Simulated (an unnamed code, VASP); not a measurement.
## One calculation of AlAs, two programs

The input INCAR:

```
  PREC = Accurate
  ENCUT = 400
  EDIFF = 1E-6
  ISMEAR = 0
  SIGMA = 0.05
  LREAL = False
  LASPH = True
  NELM = 120
  ALGO = Normal
  ISIF = 2
  LWAVE = False
  LCHARG = False
  LDIPOL = True
  IDIPOL = 3
  DIPOL = 0.5 0.5 0.377
  GGA = PE
  IVDW = 12
  NBANDS = 16
  GGA_COMPAT = False
  NELMDL = -8
```

The input KPOINTS:

```
regular mesh
0
Gamma
  9 9 1
```

File POSCAR:

```
AlAs
1.0
    4.0381638196      0.0000000000      0.0000000000
   -2.0190819098      3.4971524524      0.0000000000
    0.0000000000      0.0000000000     18.4172774201
Al As
2 2
Direct
    0.3333333333      0.6666666667      0.2692384220
    0.4444444444      1.1111111111      0.5096995178
    0.6666666667      0.3333333333      0.2443357885
    0.7777777778      0.7777777778      0.4847968843
```

Input for the unnamed code:

```yaml
crystal:
  lattice:
    - [4.0381638196, 0.0, 0.0]
    - [-2.0190819098, 3.4971524524, 0.0]
    - [0.0, 0.0, 18.4172774201]
  atoms:
    - { symbol: Al, position: [0.3333333333, 0.6666666667, 0.269238422] }
    - { symbol: As, position: [0.6666666667, 0.3333333333, 0.2443357885] }
    - { symbol: Al, position: [0.4444444444, 1.1111111111, 0.5096995178] }
    - { symbol: As, position: [0.7777777778, 0.7777777778, 0.4847968843] }
basis:
  ecutwfc: 420
kpoints:
  mp_grid: { grid: [9, 9, 1] }
hamiltonian:
  xc: pbe
  pseudopotentials: { kind: paw, paw: { folder: soft_1 } }
  dispersion: d3bj
scf:
  occupations: { method: gaussian, width: 0.05 }
output:
  forces: true
  eigenvalues: true
efield:
  axis: 3
  dipole_correction: true
  ramp_width: 0.04
```

Alike in both runs: task single point; functional PBE; dispersion D3(BJ); k mesh 9 × 9 × 1; occupations gaussian, width 0.05 eV; no spin polarisation.

```csv
,VASP,unnamed code
version,VASP 6.6.1,unnamed code
potentials or method,"VASP PAW PBE potentials, release 64 (Al, As), cutoff 400 eV","scalar-relativistic, plane waves, PAW"
valence electrons in the cell,16,36
```

VASP gave:

```
gap on the k mesh at the Fermi level (eV) : 1.04
least direct gap on the mesh (eV)         : 1.35
rms of the force components (eV/Å)        : 0.047
```

What did the unnamed code give for the same quantities?

gap on the k mesh at the Fermi level (eV): 1.04; least direct gap on the mesh (eV): 1.35; rms of the force components (eV/Å): 0.046.

VASP's potentials hold 16 valence electrons a cell and the unnamed code's 36, so a difference there can come from the potentials and not from the codes.

How long it took:

- unnamed code: 27 s of wall time on 1 thread of an Intel Xeon Platinum 8259CL (Skylake/Cascade Lake), started by `dft run input.yaml --threads 1 --pin off --max-ram 3072MiB --backend cpu --events-out ev --progress --plain --runs-dir out`.

Each time is that of a single run on a host shared with other jobs, which can slow it. A time includes anything else that the run computed. The unnamed code was a development build.
